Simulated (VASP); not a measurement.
# ZnCdPb4 (F-43m) in VASP: relaxation of cell and atoms with PBE

Aim: the relaxation of cell and atoms of ZnCdPb4 with PBE.

Everything below comes from runs of VASP 6.6.1. Logs are shortened: lines on timing, memory, paths and dates and some standing lists are left out, and cuts for length are marked.

### Step 1. The cell of the first run

It takes space group F-43m (No. 216, cubic). Conventional cell: a = 9.203 Å, b = 9.203 Å, c = 9.203 Å, α = 90.00°, β = 90.00°, γ = 90.00°. Zn (site symmetry -43m) has 12 Pb at 3.81 Å and 4 Cd at 3.99 Å within 5.0 Å. Within 5.0 Å of Cd (site symmetry -43m) lie 12 Pb at 3.82 Å and 4 Zn at 3.99 Å. Pb (site symmetry 3m) has 6 Pb at 3.25 to 3.26 Å and 3 Zn at 3.81 Å and 3 Cd at 3.82 Å within 4.3 Å.

### Step 2. Relaxation of cell and atoms, PBE

INCAR reads:

```
ALGO = Normal
EDIFF = 1E-7
EDIFFG = -0.01
ENCUT = 500
GGA = PE
GGA_COMPAT = F
IBRION = 2
ISIF = 3
ISMEAR = 0
LASPH = T
LCHARG = F
LREAL = F
LWAVE = F
NELM = 120
NELMIN = 4
NSW = 100
PREC = Accurate
SIGMA = 0.1
```

KPOINTS reads:

```
k-points
0
Gamma
  8 8 8
```

POSCAR reads:

```
ZnCdPb4
1.0
    0.0000000000      4.6015608476      4.6015608476
    4.6015608476      0.0000000000      4.6015608476
    4.6015608476      4.6015608476      0.0000000000
Zn Cd Pb
1 1 4
Direct
    0.0000000000      0.0000000000      0.0000000000
    0.2500000000      0.2500000000      0.2500000000
    0.1243953753      0.6252015416      0.6252015416
    0.6252015416      0.6252015416      0.6252015416
    0.6252015416      0.1243953753      0.6252015416
    0.6252015416      0.6252015416      0.1243953753
```

Potentials or basis: VASP PAW PBE potentials, release 64 (Zn, Cd, Pb_d).

On the command line:

```sh
$ cat potpaw_PBE.64/Zn/POTCAR potpaw_PBE.64/Cd/POTCAR potpaw_PBE.64/Pb_d/POTCAR > POTCAR
$ mpirun -np 1 vasp_std > vasp.out
```

OUTCAR:

```text
EDIFF = 1E-7
   EDIFFG = -0.01
   ENCUT = 500
   GGA = PE
   IBRION = 2
   ISIF = 3
   ISMEAR = 0
   LASPH = T
   LREAL = F
   NELM = 120
   NELMIN = 4
   NSW = 100
   PREC = Accurate

 ion  position               nearest neighbor table
   1  0.000  0.000  0.000-
   2  0.250  0.250  0.250-   3 3.82   5 3.82   3 3.82   6 3.82   5 3.82   6 3.82   4 3.82   4 3.82
                             4 3.82   3 3.82   5 3.82   6 3.82
   3  0.124  0.625  0.625-   4 3.25   5 3.25   6 3.25   4 3.26   6 3.26   5 3.26   2 3.82   2 3.82
                             2 3.82
   4  0.625  0.625  0.625-   3 3.25   5 3.25   6 3.25   6 3.26   5 3.26   3 3.26   2 3.82   2 3.82
                             2 3.82
   5  0.625  0.124  0.625-   3 3.25   4 3.25   6 3.25   6 3.26   4 3.26   3 3.26   2 3.82   2 3.82
                             2 3.82
   6  0.625  0.625  0.124-   3 3.25   4 3.25   5 3.25   4 3.26   5 3.26   3 3.26   2 3.82   2 3.82
                             2 3.82

  LATTYP: Found a face centered cubic cell.
 ALAT       =     9.2031216952

  Lattice vectors:

 A1 = (   0.0000000000,   4.6015608476,   4.6015608476)
 A2 = (   4.6015608476,   0.0000000000,   4.6015608476)
 A3 = (   4.6015608476,   4.6015608476,   0.0000000000)

Analysis of symmetry for initial positions (statically):
=====================================================================
 Subroutine PRICEL returns:
 Original cell was already a primitive cell.

 Routine SETGRP: Setting up the symmetry group for a
 face centered cubic supercell.

 Subroutine GETGRP returns: Found 24 space group operations
 (whereof 24 operations were pure point group operations)
 out of a pool of 48 trial point group operations.

The static configuration has the point symmetry T_d .

Analysis of symmetry for dynamics (positions and initial velocities):
=====================================================================
 Subroutine PRICEL returns:
 Original cell was already a primitive cell.

 Routine SETGRP: Setting up the symmetry group for a
 face centered cubic supercell.

 Subroutine GETGRP returns: Found 24 space group operations
 (whereof 24 operations were pure point group operations)
 out of a pool of 48 trial point group operations.

The dynamic configuration has the point symmetry T_d .

 Subroutine INISYM returns: Found 24 space group operations
 (whereof 24 operations are pure point group operations),
 and found     1 'primitive' translations

----------------------------------------------------------------------------------------
[... 111 lines left out ...]
   PSTRESS=    0.0 pullay stress
   NELECT =      80.0000    total number of electrons
   NUPDOWN=      -1.0000    fix difference up-down
   EMIN   =  10.00;   EMAX   =-10.00  energy-range for DOS
   EFERMI =   0.00;   METHOD = LEGACY
   ISMEAR =     0;   SIGMA  =   0.10  broadening in eV -4-tet -1-fermi 0-gaus
   EFERMI_NEDOS =   21; number of points for ismear=-14 and -15
   IALGO  =     38    algorithm
   IMIX   =      4    mixing-type and parameters
     AMIX     =   0.40;   BMIX     =  1.00
     AMIX_MAG =   1.60;   BMIX_MAG =  1.00
  volume/ion in A,a.u.               =      32.48       219.17
  Fermi-wavevector in a.u.,A,eV,Ry     =   1.216717  2.299262 20.142076  1.480401
  Thomas-Fermi vector in A             =   2.352062
   LORBIT       =      0    0 simple, 1 ext, 2 COOP (PROOUT), +10 PAW based schemes
   GGA     = PE    functional components
   LHFCALC =     F    Hartree Fock is set to
   AEXX    =    0.0000 exact exchange contribution
   IVDW    =     0    specifies the selected vdW correction
   LEPSILON=     F    determine dielectric tensor
   LRPA    =     F    only Hartree local field effects (RPA)
 conjugate gradient relaxation of ions
 non-spin polarized calculation
 Gauss-broadening in eV      SIGMA  =   0.10
  energy-cutoff  :      500.00
  volume of cell :      194.87
 maximum number of plane-waves:      4988
   NGX = 23   NGY = 23   NGZ = 23

--------------------------------------- Ionic step        1  -------------------------------------------

 number of electron      80.0000009 magnetization

 Free energy of the ion-electron system (eV)
  ---------------------------------------------------
  ext. energy  EPLUGINS =         0.00000000
  ---------------------------------------------------
  free energy    TOTEN  =       -14.29823524 eV

  energy without entropy =      -14.28599235  energy(sigma->0) =      -14.29211380

------------------------ aborting loop because EDIFF is reached ----------------------------------------

  FORCE on cell =-STRESS in cart. coord.  units (eV):
  Direction    XX          YY          ZZ          XY          YZ          ZX
  --------------------------------------------------------------------------------------
  -------------------------------------------------------------------------------------
  Total       -0.1536456     -0.1536456     -0.1536456      0.0000000     -0.0000000     -0.0000000
  in kB       -1.2632382     -1.2632382     -1.2632382      0.0000000     -0.0000000     -0.0000000
  external PRESSURE =      -1.2632382 kB  Pullay stress =       0.0000000 kB
[... 67 lines left out ...]
--------------------------------------- Ionic step        3  -------------------------------------------

 number of electron      80.0000015 magnetization

 Free energy of the ion-electron system (eV)
  ---------------------------------------------------
  ext. energy  EPLUGINS =         0.00000000
  ---------------------------------------------------
  free energy    TOTEN  =       -14.29873262 eV

  energy without entropy =      -14.28648438  energy(sigma->0) =      -14.29260850

 E-fermi :   4.2632     XC(G=0):  -9.4047

 val. band max:        4.2414923448   @ k =   0.2500   0.2500   0.0000
 cond. band min:       4.2891641759   @ k =   0.5000   0.1250   0.0000
 fundamental gap:      0.0476718312
 Fermi energy:         4.2632023819

 k-point     1 :       0.0000    0.0000    0.0000
  band No.  band energies     occupation
      1     -13.1051      2.00000
      2     -12.9471      2.00000
      3     -12.9471      2.00000
      4     -12.9471      2.00000
      5     -12.9376      2.00000
      6     -12.9376      2.00000
[... 1213 lines left out ...]
     47       7.9664      0.00000
     48       8.5879      0.00000

 [... further k-points ...]

------------------------ aborting loop because EDIFF is reached ----------------------------------------

  FORCE on cell =-STRESS in cart. coord.  units (eV):
  Direction    XX          YY          ZZ          XY          YZ          ZX
  --------------------------------------------------------------------------------------
  -------------------------------------------------------------------------------------
  Total        0.0121820      0.0121820      0.0121820      0.0000000      0.0000000      0.0000000
  in kB        0.1006021      0.1006021      0.1006021      0.0000000      0.0000000      0.0000000
  external PRESSURE =       0.1006021 kB  Pullay stress =       0.0000000 kB
[... 21 lines left out ...]
  FREE ENERGIE OF THE ION-ELECTRON SYSTEM (eV)
  ---------------------------------------------------
  free  energy   TOTEN  =       -14.2987326178 eV

  energy  without entropy=      -14.2864843841  energy(sigma->0) =      -14.29260850

 reached required accuracy - stopping structural energy minimisation
```

CONTCAR:

```text
ZnCdPb4
   1.00000000000000
    -0.0000000000000000    4.5947757746286060    4.5947757746286060
     4.5947757746286060    0.0000000000000000    4.5947757746286060
     4.5947757746286060    4.5947757746286060    0.0000000000000000
  Zn              Cd              Pb
     1     1     4
Direct
     0.0000000000000000    0.0000000000000000    0.0000000000000000
     0.2500000000000000    0.2500000000000000    0.2500000000000000
     0.1247881019178345    0.6250706327273867    0.6250706327273867
     0.6250706327273867    0.6250706327273867    0.6250706327273867
     0.6250706327273867    0.1247881019178345    0.6250706327273867
     0.6250706327273867    0.6250706327273867    0.1247881019178345

  0.00000000E+00  0.00000000E+00  0.00000000E+00
  0.00000000E+00  0.00000000E+00  0.00000000E+00
  0.00000000E+00  0.00000000E+00  0.00000000E+00
  0.00000000E+00  0.00000000E+00  0.00000000E+00
  0.00000000E+00  0.00000000E+00  0.00000000E+00
  0.00000000E+00  0.00000000E+00  0.00000000E+00
```

Wall time 15 min (1 thread of Intel Xeon 8259CL, shared host); peak memory 0.49 GiB.

What came out:

```yaml
Free_energy: -14.2987 eV
Relaxed_volume: 32.33 Å³/atom
Relaxed_cell: a = 6.498 Å, b = 6.498 Å, c = 6.498 Å, α = 60.00°, β = 60.00°, γ = 60.00°
Space_group_after_relaxing_to_0.1_Å: F-43m (No. 216)
Energy_gained_by_relaxing: 0.1 meV/atom
Ionic_steps: 3
Pressure_after_relaxing: 0.0 GPa
Largest_force_after_relaxing: 0.007 eV/Å
Band_gap_on_the_k_mesh: zero (bands 40 and 41 overlap by 1.62 eV)
```

Forces in eV/Å, atoms in the order of the input:
```
Zn   0.000  0.000  0.000
Cd   0.000  0.000  0.000
Pb  -0.004  0.004  0.004
Pb  -0.004 -0.004 -0.004
Pb   0.004 -0.004  0.004
Pb   0.004  0.004 -0.004
```

Step by step:
```csv
step,energy change (eV),largest force (eV/Å),pressure (GPa),volume (Å³)
1,0.0000,0.0362,-0.13,194.87
2,-0.0005,0.0116,-0.01,194.15
3,-0.0005,0.0067,0.01,194.01
```

Final structure:
```cif
data_structure
_symmetry_space_group_name_H-M 'P 1'
_symmetry_Int_Tables_number 1
_cell_length_a 6.4980
_cell_length_b 6.4980
_cell_length_c 6.4980
_cell_angle_alpha 60.000
_cell_angle_beta 60.000
_cell_angle_gamma 60.000
_cell_volume 194.01
loop_
_atom_site_label
_atom_site_type_symbol
_atom_site_fract_x
_atom_site_fract_y
_atom_site_fract_z
_atom_site_occupancy
Zn1 Zn 0.00000 0.00000 0.00000 1
Cd1 Cd 0.25000 0.25000 0.25000 1
Pb1 Pb 0.12479 0.62507 0.62507 1
Pb2 Pb 0.62507 0.62507 0.62507 1
Pb3 Pb 0.62507 0.12479 0.62507 1
Pb4 Pb 0.62507 0.62507 0.12479 1
```

Caveat: spin-orbit coupling is left out, which moves the levels of the heavy elements.

The gap in the log of VASP goes by the Fermi energy; the results here count the filled bands.